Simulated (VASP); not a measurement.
# NbN (Fm-3m) in VASP: a series of runs

NbN is run at these levels: LDA+U; tasks: single point.

Program: VASP 6.6.1. These are calculated values, not measurements. Logs are shortened: lines on timing, memory, paths and dates and some standing lists are left out, and cuts for length are marked.

### 1 The cell of the first run

It takes space group Fm-3m (No. 225, cubic). Conventional cell: a = 4.389 Å, b = 4.389 Å, c = 4.389 Å, α = 90.00°, β = 90.00°, γ = 90.00°. Nb (site symmetry m-3m) has 6 N at 2.19 Å within 2.9 Å. N (site symmetry m-3m) has 6 Nb at 2.19 Å within 2.9 Å.

### 2 Single point, LDA+U, collinear spin

Input file INCAR:

```
PREC = Accurate
ENCUT = 600
EDIFF = 1E-6
ISMEAR = 0
SIGMA = 0.05
LREAL = F
LASPH = T
NELM = 200
ALGO = Normal
ISIF = 2
LWAVE = F
LCHARG = F
ISPIN = 2
MAGMOM = 0.06 -0.01
LORBIT = 11
LMAXMIX = 4
LDAU = T
LDAUTYPE = 2
LDAUL = 2 -1
LDAUU = 3 0
LDAUJ = 0 0
LDAUPRINT = 1
NBANDS = 20
GGA_COMPAT = F
```

Input file KPOINTS:

```
regular mesh
0
Gamma
  7 7 7
```

Input file POSCAR:

```
NbN
1.0
    0.0000000000      2.1945007300      2.1945007300
    2.1945007300      0.0000000000      2.1945007300
    2.1945007300      2.1945007300      0.0000000000
Nb N
1 1
Direct
    0.5000000000      0.5000000000      0.5000000000
    0.0000000000      0.0000000000      0.0000000000
```

Potentials or basis: VASP PAW LDA potentials, release 64 (Nb_sv, N).

Run with:

```
cat potpaw_LDA.64/Nb_sv/POTCAR potpaw_LDA.64/N/POTCAR > POTCAR
mpirun -np 1 vasp_std > vasp.out
```

OUTCAR:

```text
PREC = Accurate
   ENCUT = 600
   EDIFF = 1E-6
   ISMEAR = 0
   LREAL = F
   LASPH = T
   NELM = 200
   ISIF = 2
   ISPIN = 2
   LORBIT = 11

 ion  position               nearest neighbor table
   1  0.500  0.500  0.500-   2 2.19   2 2.19   2 2.19   2 2.19   2 2.19   2 2.19
   2  0.000  0.000  0.000-   1 2.19   1 2.19   1 2.19   1 2.19   1 2.19   1 2.19

  LATTYP: Found a face centered cubic cell.
 ALAT       =     4.3890014600

  Lattice vectors:

 A1 = (   0.0000000000,   2.1945007300,   2.1945007300)
 A2 = (   2.1945007300,   0.0000000000,   2.1945007300)
 A3 = (   2.1945007300,   2.1945007300,   0.0000000000)

Analysis of symmetry for initial positions (statically):
=====================================================================
 Subroutine PRICEL returns:
 Original cell was already a primitive cell.

 Routine SETGRP: Setting up the symmetry group for a
 face centered cubic supercell.

 Subroutine GETGRP returns: Found 48 space group operations
 (whereof 48 operations were pure point group operations)
 out of a pool of 48 trial point group operations.

The static configuration has the point symmetry O_h .

Analysis of symmetry for dynamics (positions and initial velocities):
=====================================================================
 Subroutine PRICEL returns:
 Original cell was already a primitive cell.

 Routine SETGRP: Setting up the symmetry group for a
 face centered cubic supercell.

 Subroutine GETGRP returns: Found 48 space group operations
 (whereof 48 operations were pure point group operations)
 out of a pool of 48 trial point group operations.

The dynamic configuration has the point symmetry O_h .

Analysis of structural, dynamic, and magnetic symmetry:
=====================================================================
 Subroutine PRICEL returns:
 Original cell was already a primitive cell.

 Routine SETGRP: Setting up the symmetry group for a
 face centered cubic supercell.

 Subroutine GETGRP returns: Found 48 space group operations
 (whereof 48 operations were pure point group operations)
 out of a pool of 48 trial point group operations.

The overall configuration has the point symmetry O_h .

 Subroutine INISYM returns: Found 48 space group operations
 (whereof 48 operations are pure point group operations),
 and found     1 'primitive' translations

----------------------------------------------------------------------------------------

                                     Primitive cell

  volume of cell :      21.1367

  direct lattice vectors                    reciprocal lattice vectors
     0.000000000  2.194500730  2.194500730    -0.227842257  0.227842257  0.227842257
     2.194500730  0.000000000  2.194500730     0.227842257 -0.227842257  0.227842257
     2.194500730  2.194500730  0.000000000     0.227842257  0.227842257 -0.227842257

  length of vectors
     3.103492695  3.103492695  3.103492695     0.394634366  0.394634366  0.394634366

  position of ions in fractional coordinates (direct lattice)
     0.500000000  0.500000000  0.500000000
     0.000000000  0.000000000  0.000000000

  ion indices of the primitive-cell ions
   primitive index   ion index
                 1           1
                 2           2

----------------------------------------------------------------------------------------

 KPOINTS: regular mesh

Automatic generation of k-mesh.
 Grid dimensions read from file:
 generate k-points for:    7    7    7

 Generating k-lattice:

  Cartesian coordinates                     Fractional coordinates (reciprocal lattice)
    -0.032548894  0.032548894  0.032548894     0.142857143  0.000000000  0.000000000
     0.032548894 -0.032548894  0.032548894     0.000000000  0.142857143  0.000000000
     0.032548894  0.032548894 -0.032548894     0.000000000  0.000000000  0.142857143

  Length of vectors
     0.056376338  0.056376338  0.056376338

  Shift w.r.t. Gamma in fractional coordinates (k-lattice)
     0.000000000  0.000000000  0.000000000

 Subroutine IBZKPT returns following result:
 ===========================================

 Found     20 irreducible k-points:

 Following reciprocal coordinates:
            Coordinates               Weight
  0.000000  0.000000  0.000000      1.000000
  0.142857  0.000000  0.000000      8.000000
  0.285714  0.000000  0.000000      8.000000
  0.428571  0.000000  0.000000      8.000000
  0.142857  0.142857  0.000000      6.000000
  0.285714  0.142857  0.000000     24.000000
[... 12 lines left out ...]
 -0.428571  0.428571  0.142857     24.000000
 -0.285714  0.428571  0.142857     24.000000
   k-points           NKPTS =     20   k-points in BZ     NKDIM =     20   number of bands    NBANDS=     20
   number of dos      NEDOS =    301   number of ions     NIONS =      2
   total plane-waves  NPLWV =  21952
   dimension x,y,z NGX =    28 NGY =   28 NGZ =   28
   dimension x,y,z NGXF=    56 NGYF=   56 NGZF=   56
   ions per type =               1   1
   NGX,Y,Z   is equivalent  to a cutoff of  15.00, 15.00, 15.00 a.u.
   NGXF,Y,Z  is equivalent  to a cutoff of  30.00, 30.00, 30.00 a.u.
 SYSTEM =  unknown system
   PREC   = accura    normal or accurate (medium, high low for compatibility)
   ISTART =      0    job   : 0-new  1-cont  2-samecut
   ICHARG =      2    charge: 1-file 2-atom 10-const
   ISPIN  =      2    spin polarized calculation?
   LNONCOLLINEAR =      F non collinear calculations
   LSORBIT =      F    spin-orbit coupling
   LASPH  =      T    aspherical Exc in radial PAW
   ENCUT  =  600.0 eV  44.10 Ry    6.64 a.u.   6.20  6.20  6.20*2*pi/ulx,y,z
   NELM   =    200;   NELMIN=  2; NELMDL= -5     # of ELM steps
   EDIFF  = 0.1E-05   stopping-criterion for ELM
   LREAL  =      F    real-space projection
[... 7 lines left out ...]
   TEBEG  =    0.0;   TEEND  =   0.0 temperature during run
   PSTRESS=    0.0 pullay stress
   NELECT =      18.0000    total number of electrons
   NUPDOWN=      -1.0000    fix difference up-down
   EMIN   =  10.00;   EMAX   =-10.00  energy-range for DOS
   EFERMI =   0.00;   METHOD = LEGACY
   ISMEAR =     0;   SIGMA  =   0.05  broadening in eV -4-tet -1-fermi 0-gaus
   EFERMI_NEDOS =   21; number of points for ismear=-14 and -15
   IALGO  =     38    algorithm
   IMIX   =      4    mixing-type and parameters
     AMIX     =   0.40;   BMIX     =  1.00
     AMIX_MAG =   1.60;   BMIX_MAG =  1.00
  volume/ion in A,a.u.               =      10.57        71.32
  Fermi-wavevector in a.u.,A,eV,Ry     =   1.551744  2.932370 32.761576  2.407908
  Thomas-Fermi vector in A             =   2.656219
   LORBIT       =     11    0 simple, 1 ext, 2 COOP (PROOUT), +10 PAW based schemes
 LDA+U is selected, type is set to LDAUTYPE =  2
   angular momentum for each species LDAUL =     2   -1
   U (eV)           for each species LDAUU =   3.0  0.0
   J (eV)           for each species LDAUJ =   0.0  0.0
   GGA     = CA    functional components
   LHFCALC =     F    Hartree Fock is set to
   AEXX    =    0.0000 exact exchange contribution
   IVDW    =     0    specifies the selected vdW correction
   LEPSILON=     F    determine dielectric tensor
   LRPA    =     F    only Hartree local field effects (RPA)
 spin polarized calculation
 Gauss-broadening in eV      SIGMA  =   0.05
  energy-cutoff  :      600.00
  volume of cell :       21.14
 maximum number of plane-waves:       725
 NGX is ok and might be reduce to    28

 number of electron      17.9999999 magnetization       0.0004766

atom =   1  type =  1  l = 2

 onsite density matrix

spin component  1

  0.2561 -0.0000 -0.0000  0.0000 -0.0000
 -0.0000  0.2561  0.0000  0.0000  0.0000
 -0.0000  0.0000  0.1774  0.0000  0.0000
  0.0000  0.0000  0.0000  0.2561  0.0000
 -0.0000  0.0000  0.0000  0.0000  0.1774

spin component  2

  0.2568 -0.0000 -0.0000  0.0000 -0.0000
 -0.0000  0.2568  0.0000  0.0000  0.0000
 -0.0000  0.0000  0.1774  0.0000  0.0000
  0.0000  0.0000  0.0000  0.2568  0.0000
 -0.0000  0.0000  0.0000  0.0000  0.1774

 occupancies and eigenvectors

  o =  0.1774  v =  0.0000 -0.0000 -0.9998  0.0000  0.0197  0.0000  0.0000  0.0000  0.0000  0.0000      0.0000  0.0000  0.0000  0.0000  0.0000  0.0000  0.0000  0.0000  0.0000  0.0000
  o =  0.1774  v =  0.0000  0.0000  0.0197  0.0000  0.9998  0.0000  0.0000  0.0000  0.0000  0.0000      0.0000  0.0000  0.0000  0.0000  0.0000  0.0000  0.0000  0.0000  0.0000  0.0000
  o =  0.1774  v =  0.0000  0.0000  0.0000  0.0000  0.0000  0.0000 -0.0000  0.9987  0.0000 -0.0511      0.0000  0.0000  0.0000  0.0000  0.0000  0.0000  0.0000  0.0000  0.0000  0.0000
  o =  0.1774  v =  0.0000  0.0000  0.0000  0.0000  0.0000  0.0000 -0.0000  0.0511  0.0000  0.9987      0.0000  0.0000  0.0000  0.0000  0.0000  0.0000  0.0000  0.0000  0.0000  0.0000
  o =  0.2561  v =  0.0000 -0.8132  0.0000 -0.5820  0.0000  0.0000  0.0000  0.0000  0.0000  0.0000      0.0000  0.0000  0.0000  0.0000  0.0000  0.0000  0.0000  0.0000  0.0000  0.0000
  o =  0.2561  v =  0.0000 -0.5820  0.0000  0.8132  0.0000  0.0000  0.0000  0.0000  0.0000  0.0000      0.0000  0.0000  0.0000  0.0000  0.0000  0.0000  0.0000  0.0000  0.0000  0.0000
  o =  0.2561  v =  1.0000  0.0000  0.0000  0.0000  0.0000  0.0000  0.0000  0.0000  0.0000  0.0000      0.0000  0.0000  0.0000  0.0000  0.0000  0.0000  0.0000  0.0000  0.0000  0.0000
  o =  0.2568  v =  0.0000  0.0000  0.0000  0.0000  0.0000  0.0000  0.5648  0.0000  0.8253  0.0000      0.0000  0.0000  0.0000  0.0000  0.0000  0.0000  0.0000  0.0000  0.0000  0.0000
  o =  0.2568  v =  0.0000  0.0000  0.0000  0.0000  0.0000  1.0000  0.0000  0.0000  0.0000  0.0000      0.0000  0.0000  0.0000  0.0000  0.0000  0.0000  0.0000  0.0000  0.0000  0.0000
  o =  0.2568  v =  0.0000  0.0000  0.0000  0.0000  0.0000  0.0000 -0.8253 -0.0000  0.5648 -0.0000      0.0000  0.0000  0.0000  0.0000  0.0000  0.0000  0.0000  0.0000  0.0000  0.0000

 number of electron      17.9999999 magnetization      -0.0023252

 Free energy of the ion-electron system (eV)
  ---------------------------------------------------
  ext. energy  EPLUGINS =         0.00000000
  ---------------------------------------------------
  free energy    TOTEN  =       -20.14890753 eV

  energy without entropy =      -20.14604292  energy(sigma->0) =      -20.14747522

 E-fermi :  14.1892     XC(G=0): -13.6629

 val. band max:       14.1876763576   @ k =  -0.2857   0.1429   0.0000
 cond. band min:      14.1907160977   @ k =  -0.2857   0.1429   0.0000
 fundamental gap:      0.0030397402
 Fermi energy:        14.1892325499

 spin component 1

 k-point     1 :       0.0000    0.0000    0.0000
  band No.  band energies     occupation
      1     -42.4734      1.00000
      2     -18.2669      1.00000
      3     -18.2669      1.00000
      4     -18.2669      1.00000
      5      -3.4437      1.00000
      6      10.6983      1.00000
[... 12 lines left out ...]
     19      39.9380      0.00000
     20      39.9380      0.00000
[... 415 lines left out ...]
 k-point    20 :      -0.2857    0.4286    0.1429
  band No.  band energies     occupation
      1     -42.2918      1.00000
      2     -18.9242      1.00000
      3     -18.8964      1.00000
      4     -18.5754      1.00000
      5      -1.8816      1.00000
      6       7.0897      1.00000
[... 12 lines left out ...]
     19      33.5826      0.00000
     20      37.8451      0.00000
 Fermi energy:        14.1892325499

 spin component 2

 k-point     1 :       0.0000    0.0000    0.0000
  band No.  band energies     occupation
      1     -42.4745      1.00000
      2     -18.2682      1.00000
      3     -18.2682      1.00000
      4     -18.2682      1.00000
      5      -3.4439      1.00000
      6      10.6982      1.00000
[... 12 lines left out ...]
     19      39.9369      0.00000
     20      39.9369      0.00000
[... 415 lines left out ...]
 k-point    20 :      -0.2857    0.4286    0.1429
  band No.  band energies     occupation
      1     -42.2929      1.00000
      2     -18.9254      1.00000
      3     -18.8977      1.00000
      4     -18.5766      1.00000
      5      -1.8818      1.00000
      6       7.0890      1.00000
[... 12 lines left out ...]
     19      33.5813      0.00000
     20      37.8443      0.00000

------------------------ aborting loop because EDIFF is reached ----------------------------------------

  FORCE on cell =-STRESS in cart. coord.  units (eV):
  Direction    XX          YY          ZZ          XY          YZ          ZX
  --------------------------------------------------------------------------------------
  -------------------------------------------------------------------------------------
  Total       -0.0562885     -0.0562885     -0.0562885      0.0000000     -0.0000000      0.0000000
  in kB       -4.2667081     -4.2667081     -4.2667081      0.0000000     -0.0000000      0.0000000
  external PRESSURE =      -4.2667081 kB  Pullay stress =       0.0000000 kB

 VOLUME and BASIS-vectors are now :
 -----------------------------------------------------------------------------
  energy-cutoff  :      600.00
  volume of cell :       21.14
      direct lattice vectors                 reciprocal lattice vectors
     0.000000000  2.194500730  2.194500730    -0.227842257  0.227842257  0.227842257
     2.194500730  0.000000000  2.194500730     0.227842257 -0.227842257  0.227842257
     2.194500730  2.194500730  0.000000000     0.227842257  0.227842257 -0.227842257

 POSITION                                       TOTAL-FORCE (eV/Angst)
 -----------------------------------------------------------------------------------
      2.19450      2.19450      2.19450        -0.000000     -0.000000      0.000000
      0.00000      0.00000      0.00000         0.000000      0.000000     -0.000000
 -----------------------------------------------------------------------------------
    total drift:                                0.000000      0.000000      0.000000

  FREE ENERGIE OF THE ION-ELECTRON SYSTEM (eV)
  ---------------------------------------------------
  free  energy   TOTEN  =       -20.1489075274 eV

  energy  without entropy=      -20.1460429207  energy(sigma->0) =      -20.14747522

 total charge

# of ion       s       p       d       tot
------------------------------------------
    1        2.162   6.067   2.219  10.448
    2        1.221   2.514   0.000   3.735
--------------------------------------------------
tot          3.383   8.581   2.219  14.183

 magnetization (x)

# of ion       s       p       d       tot
------------------------------------------
    1       -0.000  -0.000  -0.003  -0.003
    2        0.000   0.000   0.000   0.000
--------------------------------------------------
tot          0.000   0.000  -0.003  -0.003
```

Wall time 54 s (1 thread of Intel Xeon 8259CL, shared host); peak memory 0.16 GiB.

Results:

* Free energy: -20.1489 eV
* Pressure: -0.4 GPa
* Band gap on the k mesh: zero (filled and empty bands overlap)
* Net moment: 0.00 μB per cell
* Valence electrons inside the program's atomic spheres: Nb 10.45; N 3.73

Levels at points of the mesh, in eV from the Fermi level:
Spin up:
| k point | band 5 | band 6 | band 7 | band 8 | band 9 | band 10 | band 11 | band 12 | band 13 | band 14 |
| --- | --- | --- | --- | --- | --- | --- | --- | --- | --- | --- |
| (0.00, 0.00, 0.00) | -17.63 | -3.49 | -3.49 | -3.49 | -1.98 | -1.98 | -1.98 | 0.11 | 0.11 | 3.07 |
Spin down:
| k point | band 7 | band 8 | band 9 | band 10 | band 11 | band 12 |
| --- | --- | --- | --- | --- | --- | --- |
| (0.00, 0.00, 0.00) | -3.49 | -3.49 | -1.99 | -1.99 | -1.99 | 0.11 |

Eigenvalues of the final occupation matrices:
```tsv
site	spin	trace	eigenvalues
site 1 d	1	1.12	0.18 0.18 0.26 0.26 0.26
site 1 d	2	1.13	0.18 0.18 0.26 0.26 0.26
```

### 3 Single point, LDA+U, collinear spin

Input file INCAR:

```
SYSTEM = NbN
ALGO = Normal
EDIFF = 1E-6
ENCUT = 600
GGA_COMPAT = .False.
ISIF = 2
ISMEAR = 0
ISPIN = 2
LASPH = .True.
LCHARG = .False.
LDAU = .True.
LDAUJ = 0 0
LDAUL = 2 -1
LDAUPRINT = 1
LDAUTYPE = 2
LDAUU = 3 0
LMAXMIX = 4
LORBIT = 11
LREAL = .False.
LWAVE = .False.
MAGMOM = 0.06 -0.01
NBANDS = 20
NELM = 200
PREC = Accurate
SIGMA = 0.05
```

Input file KPOINTS:

```
k-points
0
Gamma
  7 7 7
  0 0 0
```

POSCAR is that of step 2.

Potentials or basis: VASP PAW LDA potentials, release 64 (Nb_sv, N).

Run with:

```
cat potpaw_LDA.64/Nb_sv/POTCAR potpaw_LDA.64/N/POTCAR > POTCAR
mpirun -np 1 vasp_std > vasp.out
```

Wall time 56 s (1 thread of Intel Xeon 8259CL, shared host); peak memory 0.16 GiB.

The run converged. Its results:

- Free energy: -20.1489 eV
- Pressure: -0.4 GPa
- Band gap on the k mesh: zero (filled and empty bands overlap)
- Net moment: 0.00 μB per cell
- Valence electrons inside the program's atomic spheres: Nb 10.45; N 3.73

Levels at points of the mesh, in eV from the Fermi level:
Spin up:
```csv
k point,band 5,band 6,band 7,band 8,band 9,band 10,band 11,band 12,band 13,band 14
"(0.00, 0.00, 0.00)",-17.63,-3.49,-3.49,-3.49,-1.98,-1.98,-1.98,0.11,0.11,3.07
```
Spin down:
```tsv
k point	band 6	band 7	band 8	band 9	band 10	band 11	band 12	band 13
(0.00, 0.00, 0.00)	-3.49	-3.49	-3.49	-1.99	-1.99	-1.99	0.11	0.11
```

Eigenvalues of the final occupation matrices:
| site | spin | trace | eigenvalues |
| --- | --- | --- | --- |
| site 1 d | 1 | 1.12 | 0.18 0.18 0.26 0.26 0.26 |
| site 1 d | 2 | 1.13 | 0.18 0.18 0.26 0.26 0.26 |
